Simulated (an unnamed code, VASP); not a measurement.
Two plane-wave programs on MgSe

```
Mg Se
1.0
     3.96071    0.00000    0.00000
     0.00000    3.96071    0.00000
     0.00000    0.00000    5.33065
Mg Se
2 2
Direct
  0.00000 0.00000 0.00000
  0.50000 0.50000 0.50000
  0.50000 0.50000 0.00000
  0.00000 0.00000 0.50000
```

Alike in both runs: task single point; functional PBEsol; k mesh 4 × 4 × 4; occupations gaussian, width 0.1 eV; no spin polarisation.

|  | VASP | unnamed code |
| --- | --- | --- |
| version | VASP 6.6.1 | unnamed code |
| potentials or method | VASP PAW PBE potentials, release 64 (Mg, Se), cutoff 600 eV | scalar-relativistic, plane waves, PAW |
| valence electrons in the cell | 16 | 52 |

|  | VASP | unnamed code | unnamed code less VASP |
| --- | --- | --- | --- |
| gap on the k mesh at the Fermi level (eV) | 1.50 | 1.52 | +0.016 |
| least direct gap on the mesh (eV) | 1.50 | 1.52 | +0.016 |
| pressure (GPa) | -1.6 | -1.6 | +0.06 |

VASP's potentials were made for PBE, not for PBEsol, and the unnamed code warns of the same on its side. VASP's potentials hold 16 valence electrons a cell and the unnamed code's 52, so a difference there can come from the potentials and not from the codes.

Run times:

|  | VASP | unnamed code |
| --- | --- | --- |
| wall time | not given | 0.94 s |
| run on | 1 core | 4 threads |
| processor | AMD EPYC 9R45 (Zen 5) | Arm Neoverse V1 |
| launch command | `mpirun -np 1 vasp_std > vasp.out` | `dft run input.yaml --threads 4 --pin off --max-ram 12288MiB --backend cpu --events-out ev --progress --plain --runs-dir out` |

Each run was timed once on a shared host, so it is rough. A run may also have computed things that aren't shown. The unnamed code was a development build.
